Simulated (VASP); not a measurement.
Runs of VASP 6.6.1 on BiBrO. The structure is that of space group P4/nmm (No. 129), or close to it. The cells are those of the table. 

| potentials or basis | cell | cutoff (eV) | gap on the mesh (eV) | pressure (GPa) | largest force (eV/Å) |
| --- | --- | --- | --- | --- | --- |
| VASP PAW LDA potentials, release 64 (Bi_d, Br, O) | a = 4.012, b = 4.012, c = 8.150 Å, 6 atoms | 520 | 1.99 | (a) | 0.94 |
| VASP PAW LDA potentials, release 64 (Bi_d, Br, O) | a = 4.077, b = 4.077, c = 7.887 Å, 6 atoms | 520 | 1.79 | -8.1 | 0.71 |
| VASP PAW LDA potentials, release 64 (Bi_d, Br, O_h) | a = 3.753, b = 3.753, c = 8.281 Å, 6 atoms | 1340 | 2.33 | 3.5 | 0.26 |
| VASP PAW LDA potentials, release 64 (Bi_d, Br, O) | a = 4.077, b = 4.077, c = 8.018 Å, 6 atoms | 520 | 1.85 | (b) | 0.92 |
| VASP PAW LDA potentials, release 64 (Bi_d, Br, O) | a = 4.012, b = 4.012, c = 8.018 Å, 6 atoms | 520 | 1.96 | -6.7 | 0.71 |

Alike in all rows: task single point; level LDA; no spin polarisation; k mesh 8 × 8 × 4; smearing gaussian 0.05 eV.

Task: Estimate the missing entries.

Result: (a) -7.6; (b) -8.9.

Caveats: spin-orbit coupling is left out, which moves the levels of the heavy elements; the cell stands under tension (at least some runs); the stress differs along the axes, from -0 to 6 GPa (at least some runs).

A k mesh can miss the band edges, and the runs leave out spin-orbit coupling on Bi, Br.

Run times: 5 timed runs behind this (LDA single point; inputs of 6 atoms) took 2.8 to 6 min of wall time each (median 4.2 min), on one MPI rank of Intel Xeon 6975P-C (Granite Rapids) or Intel Xeon Platinum 8488C (Sapphire Rapids). Launch command: `mpirun -np 1 vasp_std > vasp.out`. The hosts were shared, so the times are rough.
